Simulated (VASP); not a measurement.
# B4AsRu (F-43m) in VASP: further runs

B4AsRu is run at these levels: PBE; tasks: single point.

Program: VASP 6.6.1. These are calculated values, not measurements. Logs are shortened: lines on timing, memory, paths and dates and some standing lists are left out, and cuts for length are marked.

## (1) The cell of the first run

The structure is cubic, space group F-43m (No. 216). Conventional cell: a = 6.096 Å, b = 6.096 Å, c = 6.096 Å, α = 90.00°, β = 90.00°, γ = 90.00°. Within 2.6 Å of B (site symmetry 3m) lie 6 B at 1.88 to 2.43 Å and 3 As at 2.50 Å and 3 Ru at 2.56 Å. As (site symmetry -43m) has 12 B at 2.50 Å and 4 Ru at 2.64 Å within 3.3 Å. Ru (site symmetry -43m) has 12 B at 2.56 Å and 4 As at 2.64 Å within 3.4 Å.

The cell was generated, and may not be a known phase.

## (2) Single point, PBE

Input file INCAR:

```
  PREC = Accurate
  ENCUT = 500
  EDIFF = 1E-6
  ISMEAR = 0
  SIGMA = 0.1
  LREAL = False
  LASPH = True
  NELM = 120
  ALGO = Normal
  ISIF = 2
  LWAVE = False
  LCHARG = False
  GGA = PE
  NBANDS = 24
  GGA_COMPAT = False
```

Input file KPOINTS:

```
regular mesh
0
Gamma
  6 6 6
```

Input file POSCAR:

```
B4AsRu
1.0
    0.0000000000      3.0478256839      3.0478256839
    3.0478256839      0.0000000000      3.0478256839
    3.0478256839      3.0478256839      0.0000000000
B As Ru
4 1 1
Direct
    0.6411882648      0.6411882648      0.0764352055
    0.6411882648      0.0764352055      0.6411882648
    0.0764352055      0.6411882648      0.6411882648
    0.6411882648      0.6411882648      0.6411882648
    0.0000000000      0.0000000000      0.0000000000
    0.2500000000      0.2500000000      0.2500000000
```

Potentials or basis: VASP PAW PBE potentials, release 64 (B, As, Ru_pv).

Launch:

```sh
cat potpaw_PBE.64/B/POTCAR potpaw_PBE.64/As/POTCAR potpaw_PBE.64/Ru_pv/POTCAR > POTCAR
mpirun -np 1 vasp_std > vasp.out
```

OUTCAR:

```text
PREC = Accurate
   ENCUT = 500
   EDIFF = 1E-6
   ISMEAR = 0
   LREAL = False
   LASPH = True
   NELM = 120
   ISIF = 2
   GGA = PE

 ion  position               nearest neighbor table
   1  0.641  0.641  0.076-   2 1.88   3 1.88   4 1.88   5 2.50   5 2.50   5 2.50   6 2.56   6 2.56
                             6 2.56
   2  0.641  0.076  0.641-   1 1.88   3 1.88   4 1.88   5 2.50   5 2.50   5 2.50   6 2.56   6 2.56
                             6 2.56
   3  0.076  0.641  0.641-   1 1.88   2 1.88   4 1.88   5 2.50   5 2.50   5 2.50   6 2.56   6 2.56
                             6 2.56
   4  0.641  0.641  0.641-   1 1.88   2 1.88   3 1.88   5 2.50   5 2.50   5 2.50   6 2.56   6 2.56
                             6 2.56
   5  0.000  0.000  0.000-   1 2.50   2 2.50   1 2.50   3 2.50   2 2.50   3 2.50   4 2.50   4 2.50
                             4 2.50   1 2.50   2 2.50   3 2.50   6 2.64   6 2.64   6 2.64   6 2.64
   6  0.250  0.250  0.250-   1 2.56   2 2.56   3 2.56   4 2.56   4 2.56   4 2.56   2 2.56   3 2.56
                             2 2.56   1 2.56   1 2.56   3 2.56   5 2.64   5 2.64   5 2.64   5 2.64

  LATTYP: Found a face centered cubic cell.
 ALAT       =     6.0956513678

  Lattice vectors:

 A1 = (   0.0000000000,   3.0478256839,   3.0478256839)
 A2 = (   3.0478256839,   0.0000000000,   3.0478256839)
 A3 = (   3.0478256839,   3.0478256839,   0.0000000000)

Analysis of symmetry for initial positions (statically):
=====================================================================
 Subroutine PRICEL returns:
 Original cell was already a primitive cell.

 Routine SETGRP: Setting up the symmetry group for a
 face centered cubic supercell.

 Subroutine GETGRP returns: Found 24 space group operations
 (whereof 24 operations were pure point group operations)
 out of a pool of 48 trial point group operations.

The static configuration has the point symmetry T_d .

Analysis of symmetry for dynamics (positions and initial velocities):
=====================================================================
 Subroutine PRICEL returns:
 Original cell was already a primitive cell.

 Routine SETGRP: Setting up the symmetry group for a
 face centered cubic supercell.

 Subroutine GETGRP returns: Found 24 space group operations
 (whereof 24 operations were pure point group operations)
 out of a pool of 48 trial point group operations.

The dynamic configuration has the point symmetry T_d .

 Subroutine INISYM returns: Found 24 space group operations
 (whereof 24 operations are pure point group operations),
 and found     1 'primitive' translations

----------------------------------------------------------------------------------------

                                     Primitive cell

  volume of cell :      56.6240

  direct lattice vectors                    reciprocal lattice vectors
     0.000000000  3.047825684  3.047825684    -0.164051377  0.164051377  0.164051377
     3.047825684  0.000000000  3.047825684     0.164051377 -0.164051377  0.164051377
     3.047825684  3.047825684  0.000000000     0.164051377  0.164051377 -0.164051377

  length of vectors
     4.310276418  4.310276418  4.310276418     0.284145320  0.284145320  0.284145320

  position of ions in fractional coordinates (direct lattice)
     0.641188265  0.641188265  0.076435205
     0.641188265  0.076435205  0.641188265
     0.076435205  0.641188265  0.641188265
     0.641188265  0.641188265  0.641188265
     0.000000000  0.000000000  0.000000000
     0.250000000  0.250000000  0.250000000

  ion indices of the primitive-cell ions
   primitive index   ion index
                 1           1
                 2           2
                 3           3
                 4           4
                 5           5
                 6           6

----------------------------------------------------------------------------------------

 KPOINTS: regular mesh

Automatic generation of k-mesh.
 Grid dimensions read from file:
 generate k-points for:    6    6    6

 Generating k-lattice:

  Cartesian coordinates                     Fractional coordinates (reciprocal lattice)
    -0.027341896  0.027341896  0.027341896     0.166666667  0.000000000  0.000000000
     0.027341896 -0.027341896  0.027341896     0.000000000  0.166666667  0.000000000
     0.027341896  0.027341896 -0.027341896     0.000000000  0.000000000  0.166666667

  Length of vectors
     0.047357553  0.047357553  0.047357553

  Shift w.r.t. Gamma in fractional coordinates (k-lattice)
     0.000000000  0.000000000  0.000000000

 Subroutine IBZKPT returns following result:
 ===========================================

 Found     16 irreducible k-points:

 Following reciprocal coordinates:
            Coordinates               Weight
  0.000000  0.000000  0.000000      1.000000
  0.166667  0.000000  0.000000      8.000000
  0.333333  0.000000  0.000000      8.000000
  0.500000  0.000000  0.000000      4.000000
  0.166667  0.166667  0.000000      6.000000
  0.333333  0.166667  0.000000     24.000000
[... 8 lines left out ...]
 -0.333333  0.333333  0.166667     24.000000
 -0.333333  0.500000  0.166667     12.000000
   k-points           NKPTS =     16   k-points in BZ     NKDIM =     16   number of bands    NBANDS=     24
   number of dos      NEDOS =    301   number of ions     NIONS =      6
   total plane-waves  NPLWV =  32768
   dimension x,y,z NGX =    32 NGY =   32 NGZ =   32
   dimension x,y,z NGXF=    64 NGYF=   64 NGZF=   64
   ions per type =               4   1   1
   NGX,Y,Z   is equivalent  to a cutoff of  12.34, 12.34, 12.34 a.u.
   NGXF,Y,Z  is equivalent  to a cutoff of  24.68, 24.68, 24.68 a.u.
 SYSTEM =  unknown system
   PREC   = accura    normal or accurate (medium, high low for compatibility)
   ISTART =      0    job   : 0-new  1-cont  2-samecut
   ICHARG =      2    charge: 1-file 2-atom 10-const
   ISPIN  =      1    spin polarized calculation?
   LNONCOLLINEAR =      F non collinear calculations
   LSORBIT =      F    spin-orbit coupling
   LASPH  =      T    aspherical Exc in radial PAW
   ENCUT  =  500.0 eV  36.75 Ry    6.06 a.u.   7.86  7.86  7.86*2*pi/ulx,y,z
   NELM   =    120;   NELMIN=  2; NELMDL= -5     # of ELM steps
   EDIFF  = 0.1E-05   stopping-criterion for ELM
   LREAL  =      F    real-space projection
   EDIFFG = 0.1E-04   stopping-criterion for IOM
   NSW    =      0    number of steps for IOM
   IBRION =     -1    ionic relax: 0-MD 1-quasi-New 2-CG
   NFREE  =      0    steps in history (QN), initial steepest desc. (CG)
   ISIF   =      2    stress and relaxation
   ISYM   =      2    0-nonsym 1-usesym 2-fastsym
   POTIM  = 0.5000    time-step for ionic-motion
   TEBEG  =    0.0;   TEEND  =   0.0 temperature during run
   PSTRESS=    0.0 pullay stress
   NELECT =      31.0000    total number of electrons
   NUPDOWN=      -1.0000    fix difference up-down
   EMIN   =  10.00;   EMAX   =-10.00  energy-range for DOS
   EFERMI =   0.00;   METHOD = LEGACY
   ISMEAR =     0;   SIGMA  =   0.10  broadening in eV -4-tet -1-fermi 0-gaus
   EFERMI_NEDOS =   21; number of points for ismear=-14 and -15
   IALGO  =     38    algorithm
   IMIX   =      4    mixing-type and parameters
     AMIX     =   0.40;   BMIX     =  1.00
     AMIX_MAG =   1.60;   BMIX_MAG =  1.00
  volume/ion in A,a.u.               =       9.44        63.69
  Fermi-wavevector in a.u.,A,eV,Ry     =   1.339251  2.530817 24.403313  1.793593
  Thomas-Fermi vector in A             =   2.467657
   LORBIT       =      0    0 simple, 1 ext, 2 COOP (PROOUT), +10 PAW based schemes
   GGA     = PE    functional components
   LHFCALC =     F    Hartree Fock is set to
   AEXX    =    0.0000 exact exchange contribution
   IVDW    =     0    specifies the selected vdW correction
   LEPSILON=     F    determine dielectric tensor
   LRPA    =     F    only Hartree local field effects (RPA)
 non-spin polarized calculation
 Gauss-broadening in eV      SIGMA  =   0.10
  energy-cutoff  :      500.00
  volume of cell :       56.62
 maximum number of plane-waves:      1459
   NGX = 15   NGY = 15   NGZ = 15

 number of electron      31.0000001 magnetization

 Free energy of the ion-electron system (eV)
  ---------------------------------------------------
  ext. energy  EPLUGINS =         0.00000000
  ---------------------------------------------------
  free energy    TOTEN  =       -33.76011289 eV

  energy without entropy =      -33.75008327  energy(sigma->0) =      -33.75509808

 E-fermi :   9.9540     XC(G=0): -12.5954

 val. band max:        9.9392072844   @ k =  -0.1667   0.1667   0.0000
 cond. band min:      10.0521398691   @ k =  -0.3333   0.1667   0.0000
 fundamental gap:      0.1129325847
 Fermi energy:         9.9540172003

 k-point     1 :       0.0000    0.0000    0.0000
  band No.  band energies     occupation
      1     -33.2874      2.00000
      2     -33.2874      2.00000
      3     -33.2874      2.00000
      4      -6.7131      2.00000
      5       1.2680      2.00000
      6       2.5396      2.00000
[... 16 lines left out ...]
     23      17.5605      0.00000
     24      18.1530      0.00000

 k-point     2 :       0.1667    0.0000    0.0000
  band No.  band energies     occupation
      1     -33.2894      2.00000
      2     -33.2877      2.00000
      3     -33.2877      2.00000
      4      -6.4387      2.00000
      5       0.0010      2.00000
      6       1.9314      2.00000
[... 16 lines left out ...]
     23      17.1929      0.00000
     24      17.1929      0.00000

 k-point     3 :       0.3333    0.0000    0.0000
  band No.  band energies     occupation
      1     -33.2934      2.00000
      2     -33.2884      2.00000
      3     -33.2884      2.00000
      4      -5.6822      2.00000
      5      -1.9192      2.00000
      6       1.4781      2.00000
[... 16 lines left out ...]
     23      15.9722      0.00000
     24      15.9722      0.00000

 k-point     4 :       0.5000    0.0000    0.0000
  band No.  band energies     occupation
      1     -33.2954      2.00000
      2     -33.2887      2.00000
      3     -33.2887      2.00000
      4      -4.9980      2.00000
      5      -3.0221      2.00000
      6       1.3652      2.00000
[... 16 lines left out ...]
     23      16.1004      0.00000
     24      16.5832      0.00000

 k-point     5 :       0.1667    0.1667    0.0000
  band No.  band energies     occupation
      1     -33.2894      2.00000
      2     -33.2882      2.00000
      3     -33.2882      2.00000
      4      -6.3472      2.00000
      5      -0.1583      2.00000
      6       1.9061      2.00000
[... 16 lines left out ...]
     23      16.6646      0.00000
     24      17.6546      0.00000

 k-point     6 :       0.3333    0.1667    0.0000
  band No.  band energies     occupation
      1     -33.2923      2.00000
      2     -33.2889      2.00000
      3     -33.2889      2.00000
      4      -5.7443      2.00000
      5      -1.5075      2.00000
      6       0.7156      2.00000
[... 16 lines left out ...]
     23      15.0204      0.00000
     24      16.3357      0.00000
[... 163 lines left out ...]
 k-point    13 :       0.5000    0.5000    0.0000
  band No.  band energies     occupation
      1     -33.2953      2.00000
      2     -33.2905      2.00000
      3     -33.2905      2.00000
      4      -3.8845      2.00000
      5      -3.7632      2.00000
      6       0.8101      2.00000
[... 16 lines left out ...]
     23      13.8486      0.00000
     24      16.9394      0.00000

 k-point    14 :       0.5000    0.3333    0.1667
  band No.  band energies     occupation
      1     -33.2936      2.00000
      2     -33.2908      2.00000
      3     -33.2894      2.00000
      4      -5.0431      2.00000
      5      -2.3958      2.00000
      6      -0.1176      2.00000
[... 16 lines left out ...]
     23      14.9599      0.00000
     24      16.5125      0.00000

 k-point    15 :      -0.3333    0.3333    0.1667
  band No.  band energies     occupation
      1     -33.2940      2.00000
      2     -33.2917      2.00000
      3     -33.2899      2.00000
      4      -4.3854      2.00000
      5      -3.1317      2.00000
      6      -0.4429      2.00000
[... 16 lines left out ...]
     23      15.4802      0.00000
     24      16.2899      0.00000

 k-point    16 :      -0.3333    0.5000    0.1667
  band No.  band energies     occupation
      1     -33.2943      2.00000
      2     -33.2916      2.00000
      3     -33.2906      2.00000
      4      -3.7846      2.00000
      5      -3.7149      2.00000
      6      -0.1308      2.00000
[... 16 lines left out ...]
     23      14.9318      0.00000
     24      16.8932      0.00000

------------------------ aborting loop because EDIFF is reached ----------------------------------------

  FORCE on cell =-STRESS in cart. coord.  units (eV):
  Direction    XX          YY          ZZ          XY          YZ          ZX
  --------------------------------------------------------------------------------------
  -------------------------------------------------------------------------------------
  Total        0.1561055      0.1561055      0.1561055      0.0000000      0.0000000     -0.0000000
  in kB        4.4170116      4.4170116      4.4170116      0.0000000      0.0000000     -0.0000000
  external PRESSURE =       4.4170116 kB  Pullay stress =       0.0000000 kB

 VOLUME and BASIS-vectors are now :
 -----------------------------------------------------------------------------
  energy-cutoff  :      500.00
  volume of cell :       56.62
      direct lattice vectors                 reciprocal lattice vectors
     0.000000000  3.047825684  3.047825684    -0.164051377  0.164051377  0.164051377
     3.047825684  0.000000000  3.047825684     0.164051377 -0.164051377  0.164051377
     3.047825684  3.047825684  0.000000000     0.164051377  0.164051377 -0.164051377

 POSITION                                       TOTAL-FORCE (eV/Angst)
 -----------------------------------------------------------------------------------
      2.18719      2.18719      3.90846         0.023766      0.023766     -0.023766
      2.18719      3.90846      2.18719         0.023766     -0.023766      0.023766
      3.90846      2.18719      2.18719        -0.023766      0.023766      0.023766
      3.90846      3.90846      3.90846        -0.023766     -0.023766     -0.023766
      0.00000      0.00000      0.00000         0.000000      0.000000      0.000000
      1.52391      1.52391      1.52391         0.000000      0.000000      0.000000
 -----------------------------------------------------------------------------------
    total drift:                                0.000000      0.000000      0.000000

  FREE ENERGIE OF THE ION-ELECTRON SYSTEM (eV)
  ---------------------------------------------------
  free  energy   TOTEN  =       -33.7601128929 eV

  energy  without entropy=      -33.7500832673  energy(sigma->0) =      -33.75509808
```

Run time: 20 s. Hardware: 1 thread of Intel Xeon 8481C, shared host; peak memory 0.18 GiB.

Results:

```
Free energy            : -33.7601 eV
Pressure               : 0.4 GPa
Largest force          : 0.041 eV/Å
Band gap on the k mesh : zero (an odd number of electrons rules out a gap without spin polarisation)
```

Forces in eV/Å, atoms in the order of the input:
```
B    0.024  0.024 -0.024
B    0.024 -0.024  0.024
B   -0.024  0.024  0.024
B   -0.024 -0.024 -0.024
As   0.000  0.000  0.000
Ru   0.000  0.000  0.000
```

Caveat: an odd number of electrons without spin polarisation forces a metal; a magnetic or distorted state may lie lower.

## (3) Single point, PBE, collinear spin, ferromagnetic start

Input file INCAR:

```
PREC = Accurate ; ENCUT = 500
EDIFF = 1E-6 ; ISMEAR = 0
SIGMA = 0.1 ; LREAL = F
LASPH = T ; NELM = 200
ALGO = Normal ; ISIF = 2
LWAVE = F ; LCHARG = F
ISPIN = 2 ; MAGMOM = 0 0 0 0 0 1
LORBIT = 11 ; LMAXMIX = 4
GGA = PE ; NBANDS = 28
GGA_COMPAT = F
```

Input file KPOINTS:

```
Automatic mesh
0
Gamma
  6 6 6
```

Input file POSCAR:

```
B4AsRu
1.0
    0.0000000000      3.0478256839      3.0478256839
    3.0478256839      0.0000000000      3.0478256839
    3.0478256839      3.0478256839      0.0000000000
B As Ru
4 1 1
Direct
    0.3588117352      0.3588117352      0.3588117352
    0.9235647945      0.3588117352      0.3588117352
    0.3588117352      0.3588117352      0.9235647945
    0.3588117352      0.9235647945      0.3588117352
    0.0000000000      0.0000000000      0.0000000000
    0.7500000000      0.7500000000      0.7500000000
```

Potentials or basis: VASP PAW PBE potentials, release 64 (B, As, Ru_pv).

Launch:

```sh
cat potpaw_PBE.64/B/POTCAR potpaw_PBE.64/As/POTCAR potpaw_PBE.64/Ru_pv/POTCAR > POTCAR
mpirun -np 1 vasp_std > vasp.out
```

It took 42 s on 1 thread of Intel Xeon 8481C, shared host; peak memory 0.22 GiB.

It converged, with:

```
Free energy                                           : -33.7601 eV
Pressure                                              : 0.4 GPa
Largest force                                         : 0.041 eV/Å
Net moment                                            : 0.00 μB per cell
Valence electrons inside the program's atomic spheres : B 1.68; As 2.77; Ru 12.63
```

Forces on the atoms (eV/Å):
```
B    0.024  0.024  0.024
B    0.024 -0.024 -0.024
B   -0.024 -0.024  0.024
B   -0.024  0.024 -0.024
As   0.000  0.000  0.000
Ru   0.000  0.000  0.000
```

Levels at points of the mesh, in eV from the Fermi level:
Spin up:
| k point | band 12 | band 13 | band 14 | band 15 | band 16 | band 17 | band 18 | band 19 |
| --- | --- | --- | --- | --- | --- | --- | --- | --- |
| (0.00, 0.00, 0.00) | -4.82 | -4.82 | -4.82 | 1.12 | 1.12 | 1.12 | 1.35 | 1.35 |
| (0.50, 0.00, 0.00) | -3.70 | -3.70 | -0.59 | -0.19 | -0.19 | 0.48 | 1.52 | 1.52 |
| (0.50, 0.50, 0.00) | -3.02 | -3.00 | -1.13 | -0.13 | 1.16 | 1.16 | 1.97 | 2.97 |
Spin down:
| k point | band 12 | band 13 | band 14 | band 15 | band 16 | band 17 | band 18 | band 19 |
| --- | --- | --- | --- | --- | --- | --- | --- | --- |
| (0.00, 0.00, 0.00) | -4.82 | -4.82 | -4.82 | 1.12 | 1.12 | 1.12 | 1.35 | 1.35 |
| (0.50, 0.00, 0.00) | -3.70 | -3.70 | -0.59 | -0.19 | -0.19 | 0.48 | 1.52 | 1.52 |
| (0.50, 0.50, 0.00) | -3.02 | -3.00 | -1.13 | -0.13 | 1.16 | 1.16 | 1.97 | 2.97 |

The gap in the log of VASP goes by the Fermi energy; the results here count the filled bands.